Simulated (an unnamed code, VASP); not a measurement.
# Two plane-wave programs on AlNi

Contents of INCAR:

```
  PREC = Accurate
  ENCUT = 520
  EDIFF = 1E-6
  ISMEAR = 0
  SIGMA = 0.15
  LREAL = F
  LASPH = T
  NELM = 80
  ALGO = Fast
  ISIF = 2
  LWAVE = F
  LCHARG = F
  GGA = PS
  NBANDS = 14
```

KPOINTS

```
Automatic mesh
0
Gamma
  16 16 16
```

POSCAR

```
AlNi
1.0
    2.0211996418     -2.0211459310      0.0000000000
    2.0211996418      2.0211459310      0.0000000000
    0.0000000000      0.0000000000      2.8688666946
Al Ni
1 1
Direct
   -0.0066471451      0.0000000000     -0.0331141214
    0.5030557133      0.5000000000      0.5152226646
```

Input for the unnamed code:

```yaml
crystal:
  lattice:
    - [2.0211996418, -2.021145931, 0.0]
    - [2.0211996418, 2.021145931, 0.0]
    - [0.0, 0.0, 2.8688666946]
  atoms:
    - { symbol: Al, position: [-0.0066471451, 0.0, -0.0331141214] }
    - { symbol: Ni, position: [0.5030557133, 0.5, 0.5152226646] }
basis:
  ecutwfc: 520.0
kpoints:
  mp_grid: { grid: [16, 16, 16] }
hamiltonian:
  xc: pbesol
  pseudopotentials: { kind: paw, paw: { folder: soft_1 } }
scf:
  occupations: { method: gaussian, width: 0.15 }
output:
  forces: true
  stress: true
  eigenvalues: true
```

Change from the starting cell: mode 4 frozen in at -0.019 Å and mode 6 at -0.095 Å (largest displacements).

Alike in both runs: task single point; functional PBEsol; k mesh 16 × 16 × 16; occupations gaussian, width 0.15 eV; no spin polarisation.

```csv
,VASP,unnamed code
version,VASP 6.6.1,unnamed code
potentials or method,"VASP PAW PBE potentials, release 64 (Al, Ni)","scalar-relativistic, plane waves, PAW"
plane-wave cutoff (eV),520,520
valence electrons in the cell,13,21
```

VASP gave:

```
gap on the k mesh at the Fermi level (eV)                     : none
pressure (GPa)                                                : 1.8
traceless stress, the component that is largest in VASP (GPa) : -0.91
rms of the force components (eV/Å)                            : 0.514
```

Question: What did the unnamed code give for the same quantities?

Answer: gap on the k mesh at the Fermi level (eV): none; pressure (GPa): 1.4; traceless stress, the component that is largest in VASP (GPa): -0.89; rms of the force components (eV/Å): 0.510.

VASP's potentials were made for PBE, not for PBEsol, and the unnamed code warns of the same on its side. Atom by atom the forces differ by 0.004 eV/Å (rms over components). A gap of «none» marks a metal or a gap that the smearing closes. The functional is the same, so the differences come from potentials, cutoffs and numerics. VASP's potentials hold 13 valence electrons a cell and the unnamed code's 21, so a difference there can come from the potentials and not from the codes. The unnamed code's warnings: near symmetry operations not taken.

Time and hardware:

- unnamed code: 12 s of wall time on 4 threads of an Intel Xeon 6975P-C (Granite Rapids), started by `dft run input.yaml --threads 4 --pin off --max-ram 8192MiB --backend cpu --events-out ev --progress --plain --runs-dir out`.

Each run was timed once on a shared host, so it is rough. A time includes anything else that the run computed. The unnamed code was a development build. These times show the scale of the cost.
